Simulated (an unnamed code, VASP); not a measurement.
**MgSe: VASP beside the unnamed code**

File INCAR:

```
PREC = Accurate ; ENCUT = 600
EDIFF = 1E-6 ; ISMEAR = 0
SIGMA = 0.1 ; LREAL = False
LASPH = True ; NELM = 120
ALGO = Normal ; ISIF = 2
LWAVE = False ; LCHARG = False
GGA = PE ; NBANDS = 11
GGA_COMPAT = False
```

File KPOINTS:

```
regular mesh
0
Gamma
  6 6 6
```

Contents of POSCAR:

```
MgSe
1.0
    0.0000000000      2.9941274553      2.9941274553
    2.9941274553      0.0000000000      2.9941274553
    2.9941274553      2.9941274553      0.0000000000
Mg Se
1 1
Direct
    0.0000000000      0.0000000000      0.0000000000
    0.7500000000      0.7500000000      0.7500000000
```

Input for the unnamed code:

```yaml
crystal:
  lattice:
    - [0.0, 2.9941274553, 2.9941274553]
    - [2.9941274553, 0.0, 2.9941274553]
    - [2.9941274553, 2.9941274553, 0.0]
  atoms:
    - { symbol: Mg, position: [0.0, 0.0, 0.0] }
    - { symbol: Se, position: [0.75, 0.75, 0.75] }
basis:
  ecutwfc: 420
kpoints:
  mp_grid: { grid: [6, 6, 6] }
hamiltonian:
  xc: pbe
scf:
  occupations: { method: gaussian, width: 0.1 }
  lower_state_search: "off"
output:
  forces: true
  stress: true
  eigenvalues: true
```

Alike in both runs: task single point; functional PBE; k mesh 6 × 6 × 6; occupations gaussian, width 0.1 eV; no spin polarisation.

```csv
,VASP,unnamed code
version,VASP 6.6.1,unnamed code
potentials or method,"VASP PAW PBE potentials, release 64 (Mg, Se), cutoff 600 eV","scalar-relativistic, plane waves, PAW"
valence electrons in the cell,8,26
```

|  | VASP | unnamed code | unnamed code less VASP |
| --- | --- | --- | --- |
| gap on the k mesh at the Fermi level (eV) | 2.55 | 2.56 | +0.008 |
| least direct gap on the mesh (eV) | 2.55 | 2.56 | +0.008 |
| pressure (GPa) | 0.1 | 0.2 | +0.05 |

The functional is the same, so the differences come from potentials, cutoffs and numerics. VASP's potentials hold 8 valence electrons a cell and the unnamed code's 26, so a difference there can come from the potentials and not from the codes.

Time and hardware:

- unnamed code: 1.4 s of wall time on 1 thread of an Intel Xeon at 2.3 GHz, started by `dft run input.yaml --threads 1 --pin off --max-ram 2304MiB --backend cpu --events-out ev --progress --plain --runs-dir out`.

Each time is that of a single run on a host shared with other jobs, which can slow it. A run may also have computed things that aren't shown. The unnamed code was a development build.
